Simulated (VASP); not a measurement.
## Mg3CdSe2O2: single point with PBE

Crystal: Mg3CdSe2O2.

```xyz
8
Lattice="5.3123 0.0000 0.0000 -2.6561 4.6006 0.0000 0.0000 0.0000 7.5347" Properties=species:S:1:pos:R:3 pbc="T T T"
Mg    0.0000    3.0670    0.0000
Mg    2.6561    1.5335    0.0000
Mg    0.0000    0.0000    3.7673
Cd    0.0000    0.0000    0.0000
Se    0.0000    3.0670    3.7673
Se    2.6561    1.5335    3.7673
O     0.0000    0.0000    5.6016
O     0.0000    0.0000    1.9331
```

The cell was generated, and may not be a known phase.

```yaml
Program: VASP 6.6.1
Task: single point
Functional: PBE
Potentials_or_basis: VASP PAW PBE potentials, release 64 (Mg, Cd, Se, O)
Cutoff: 600 eV
k_mesh: 3 × 3 × 2
Occupations: gaussian, width 0.15 eV
Spin: no spin polarisation
```

* Pressure: 0.2 GPa
* Largest force: 0.323 eV/Å
* Band gap on the k mesh: zero (bands 21 and 22 overlap by 0.87 eV)

Forces in eV/Å, atoms in the order of the input:
```
Mg   0.000  0.000  0.000
Mg   0.000  0.000  0.000
Mg   0.000  0.000  0.000
Cd   0.000  0.000  0.000
Se   0.000  0.000  0.000
Se   0.000  0.000  0.000
O    0.000  0.000 -0.323
O    0.000  0.000  0.323
```

Stress tensor (GPa, compression positive):
```
-0.18  0.00  0.00
 0.00 -0.18  0.00
 0.00  0.00  1.02
```

Levels at points of the mesh, in eV from the Fermi level:
```tsv
k point	band 18	band 19	band 20	band 21	band 22	band 23	band 24	band 25
(0.00, 0.00, 0.00)	-1.21	-1.21	0.02	0.09	0.09	2.17	2.17	2.61
(0.00, 0.00, 0.50)	-1.78	-0.31	-0.06	0.37	0.37	1.65	2.08	2.08
```

Wall time 38 s on 1 thread of Intel Xeon 8481C, with other jobs on the host, peak memory 0.34 GiB.

Caveat: the k points lie up to 0.46 Å⁻¹ apart, too coarse for converged energies and pressures of a metal.
